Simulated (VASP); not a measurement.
Here is a VASP 6.6.1 calculation.

The input INCAR:

```
SYSTEM = Ta3AlN4
  ALGO = Normal
  EDIFF = 1E-6
  ENCUT = 520
  GGA = PE
  ISIF = 2
  ISMEAR = 0
  ISPIN = 2
  LASPH = .True.
  LCHARG = .False.
  LMAXMIX = 4
  LORBIT = 11
  LREAL = .False.
  LWAVE = .False.
  MAGMOM = 1 1 1 0 0 0 0 0
  NBANDS = 42
  NELM = 150
  PREC = Accurate
  SIGMA = 0.1
```

Contents of KPOINTS:

```
k-points
0
Gamma
  6 6 2
  0 0 0
```

POSCAR

```
Ta3AlN4
1.0
    3.3573092400      0.0000000000      0.0000000000
    0.0000000000      3.3573092400      0.0000000000
    0.0000000000      0.0000000000      9.4959045300
Ta Al N
3 1 4
Direct
    0.0000000000      0.0000000000      0.7500000000
    0.5000000000      0.5000000000      0.0000000000
    0.0000000000      0.0000000000      0.2500000000
    0.5000000000      0.5000000000      0.5000000000
    0.0000000000      0.0000000000      0.0000000000
    0.5000000000      0.5000000000      0.2500000000
    0.0000000000      0.0000000000      0.5000000000
    0.5000000000      0.5000000000      0.7500000000
```

Potentials or basis: VASP PAW PBE potentials, release 64 (Ta_pv, Al, N).

Launch:

```console
$ cat potpaw_PBE.64/Ta_pv/POTCAR potpaw_PBE.64/Al/POTCAR potpaw_PBE.64/N/POTCAR > POTCAR
$ mpirun -np 1 vasp_std > vasp.out
```

Predict the pressure.

-41.5 GPa.

Predict the net moment.

0.00 μB per cell.

Stress tensor (GPa, compression positive):
```
-42.87   0.00   0.00
  0.00 -42.87   0.00
  0.00   0.00 -38.69
```

Caveat: the cell stands under tension.

Cost: the PBE single point behind this (8 atoms in its input) took 5.3 min on one MPI rank of Intel Xeon Platinum 8259CL (Skylake/Cascade Lake). The host was shared with other jobs, which can slow a run.
